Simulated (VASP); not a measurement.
SnSe2:

```
Sn Se
1.0
     3.81100    0.00000    0.00000
    -1.90550    3.30042    0.00000
     0.00000    0.00000    6.13600
Sn Se
1 2
Cartesian
  0.0000 0.0000 0.0000
  0.0000 2.2003 1.5279
  1.9055 1.1001 4.6081
```

| Item | Value |
| --- | --- |
| Program | VASP 6.6.1 |
| Task | relaxation of cell and atoms |
| Functional | PBE |
| Potentials or basis | VASP PAW PBE potentials, release 64 (Sn_d, Se) |
| Cutoff | 500 eV |
| k mesh | 6 × 6 × 4 |
| Occupations | fermi-dirac, width 0.05 eV |
| Spin | no spin polarisation |

At the start: pressure 5.7 GPa; volume 25.73 Å³/atom.

Q: Where does the relaxation end?

A: Over 17 steps the energy falls by 41.6 meV/atom and the volume is 29.83 Å³/atom (+16.0 %); space group P-3m1 (No. 164, to 0.1 Å) before and after.

Step by step:
| step | energy change (eV) | largest force (eV/Å) | pressure (GPa) | volume (Å³) |
| --- | --- | --- | --- | --- |
| 1 | 0.0000 | 0.7963 | 5.65 | 77.18 |
| 2 | -0.0417 | 0.6322 | -3.31 | 87.77 |
| 3 | -0.1089 | 0.0724 | 0.01 | 82.79 |
| 4 | -0.1089 | 0.0575 | 0.10 | 82.67 |
| 5 | -0.1100 | 0.0661 | 0.11 | 82.79 |
| 6 | -0.1123 | 0.0920 | 0.14 | 83.13 |
| 7 | -0.1135 | 0.1435 | 0.22 | 83.78 |
| 8 | -0.1137 | 0.1272 | 0.19 | 83.59 |
| 9 | -0.1145 | 0.1223 | 0.18 | 83.78 |
| 10 | -0.1167 | 0.1066 | 0.12 | 84.35 |
| 11 | -0.1201 | 0.0746 | 0.03 | 85.50 |
| 12 | -0.1234 | 0.0067 | -0.08 | 87.82 |
| 13 | -0.1235 | 0.0118 | -0.11 | 88.46 |
| 14 | -0.1244 | 0.0256 | 0.09 | 88.81 |
| 15 | -0.1244 | 0.0321 | 0.18 | 88.97 |
| 16 | -0.1244 | 0.0529 | -0.12 | 90.04 |
| 17 | -0.1247 | 0.0090 | 0.03 | 89.49 |

Final structure:
```xyz
3
Lattice="3.8749 0.0000 0.0000 -1.9374 3.3558 0.0000 0.0000 0.0000 6.8822" Properties=species:S:1:pos:R:3 pbc="T T T"
Sn    0.0000    0.0000    0.0000
Se    0.0000    2.2372    1.5948
Se    1.9374    1.1186    5.2873
```

Caveat: the volume moved by over 15 % at a fixed basis, so the end points are rough; this functional lacks dispersion, which binds layers or chains, so the pressure and a relaxed spacing across them are unreliable.

Time and hardware: the PBE cell relaxation behind this (3 atoms in its input) took 10 min on one MPI rank of Intel Xeon (Emerald Rapids). Launch command: `mpirun -np 1 vasp_std > vasp.out`. The host was shared with other jobs.
